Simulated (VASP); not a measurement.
**ZrO2: single point with PBEsol**

Crystal: ZrO2.

```
CELL_PARAMETERS angstrom
10.29740 0.00000 0.00000
0.00000 10.40460 0.00000
-0.84776 0.00000 5.25516
ATOMIC_POSITIONS crystal
Zr 0.14169 0.22960 0.71781
Zr 0.14031 0.73640 0.70478
Zr 0.63349 0.23023 0.70255
Zr 0.63460 0.72862 0.70316
Zr 0.36044 0.48069 0.77976
Zr 0.36302 0.98167 0.78539
Zr 0.86262 0.48119 0.78783
Zr 0.86443 0.97860 0.79695
Zr 0.36184 0.26603 0.29329
Zr 0.36606 0.76931 0.29124
Zr 0.86256 0.26955 0.28634
Zr 0.86510 0.76742 0.28291
Zr 0.13877 0.01841 0.21090
Zr 0.14117 0.51910 0.21692
Zr 0.63873 0.01306 0.19961
Zr 0.63894 0.51871 0.21448
O 0.03539 0.07809 0.84102
O 0.03036 0.58510 0.84863
O 0.53514 0.08374 0.84984
O 0.53715 0.58336 0.84459
O 0.47123 0.33206 0.65313
O 0.46907 0.83439 0.65389
O 0.96824 0.33454 0.66220
O 0.96420 0.83391 0.64653
O 0.46650 0.41490 0.15464
O 0.46286 0.91739 0.14737
O 0.96459 0.41548 0.16414
O 0.96965 0.91777 0.14668
O 0.03470 0.16114 0.34051
O 0.03884 0.66015 0.34234
O 0.53692 0.16347 0.34626
O 0.53679 0.66105 0.34091
O 0.22797 0.37017 0.97725
O 0.22436 0.86953 0.97605
O 0.72568 0.37196 0.97891
O 0.72199 0.87690 0.97523
O 0.27626 0.12130 0.52429
O 0.27873 0.61756 0.52154
O 0.77315 0.12518 0.51993
O 0.77145 0.61866 0.51166
O 0.27840 0.13031 0.02017
O 0.27543 0.62833 0.02711
O 0.77441 0.13329 0.02771
O 0.77494 0.62643 0.02419
O 0.22680 0.37414 0.47866
O 0.22577 0.87477 0.47908
O 0.72271 0.38158 0.48192
O 0.72380 0.87774 0.47670
```

This cell differs from its parent crystal: atoms moved at random.

| Property | Result |
| --- | --- |
| Program | VASP 6.6.1 |
| Task | single point |
| Functional | PBEsol |
| Potentials or basis | VASP PAW PBE potentials, release 64 (Zr_sv, O) |
| Cutoff | 460 eV |
| k mesh | 1 × 1 × 1 |
| Occupations | gaussian, width 0.03 eV |
| Spin | no spin polarisation |

The pressure is -0.5 GPa. The largest force is 2.216 eV/Å. The band gap on the k mesh is 3.44 eV.

Forces in eV/Å, atoms in the order of the input:
```
Zr  -0.965  0.053 -0.521
Zr  -0.734 -1.672  0.788
Zr   1.886 -0.332  0.711
Zr   1.106 -0.494  0.431
Zr   0.808 -0.750  1.434
Zr   0.104 -0.113  0.481
Zr  -0.420 -0.685  0.297
Zr  -0.790  1.006 -1.453
Zr   1.184  0.787 -0.629
Zr  -0.152 -0.176 -0.699
Zr  -0.719  0.186  0.529
Zr  -0.617 -0.048  0.368
Zr   0.218  0.683 -0.282
Zr  -0.319 -0.553 -1.129
Zr   0.332  1.754  1.312
Zr   0.565 -1.055 -0.734
O    0.612  0.244  0.180
O    0.890  0.319 -0.038
O   -0.590 -0.610 -0.358
O   -0.646 -0.366 -0.265
O   -1.495  0.630 -0.190
O   -0.439 -0.132 -0.400
O    0.399 -0.738 -0.239
O    0.439 -0.574 -0.155
O   -0.431  0.116 -0.144
O   -0.193 -0.248  0.232
O    0.724  0.725 -0.333
O   -0.644 -0.828  0.433
O    0.141  0.558  0.412
O   -0.783  1.555  0.525
O   -0.775  0.251 -0.269
O   -1.271  1.610  0.472
O   -0.003  0.138  0.065
O    0.387  0.373  0.162
O    0.242  0.013  0.040
O    0.653 -0.902  0.066
O   -0.157 -0.304 -0.207
O   -0.300  0.539 -0.035
O    0.251 -0.854  0.307
O    0.326  0.591  0.451
O   -0.536 -0.534 -0.063
O   -0.052  0.133 -0.546
O    0.024 -0.867 -0.700
O    0.189  0.837 -0.350
O    0.088  0.206  0.241
O    0.371  0.261 -0.090
O    0.530 -0.332 -0.056
O    0.562 -0.398 -0.055
```

Stress tensor (GPa, compression positive):
```
-2.02 -0.45 -2.16
-0.45 -1.02  0.14
-2.16  0.14  1.46
```

Levels at points of the mesh, in eV from the valence-band top:
| k point | band 189 | band 190 | band 191 | band 192 | band 193 | band 194 | band 195 | band 196 |
| --- | --- | --- | --- | --- | --- | --- | --- | --- |
| (0.00, 0.00, 0.00) | -0.34 | -0.14 | -0.09 | 0.00 | 3.44 | 3.77 | 4.03 | 4.06 |

Wall time 30 s on 8 MPI ranks on Intel(R) Xeon(R) Platinum 8488C (Sapphire Rapids), on a shared host, peak memory 0.15 GiB a rank.

Caveat: the k points lie up to 1.20 Å⁻¹ apart; the cell differs from its parent crystal (atoms moved at random); the cutoff is under 1.25 times the usual one of these potentials, so pressure, stress and relaxed cells hold a basis-set (Pulay) error; the PAW data sets were made with another functional, which shifts forces and pressure a little; an odd mesh through Γ misses points on the zone boundary, where band edges can lie.
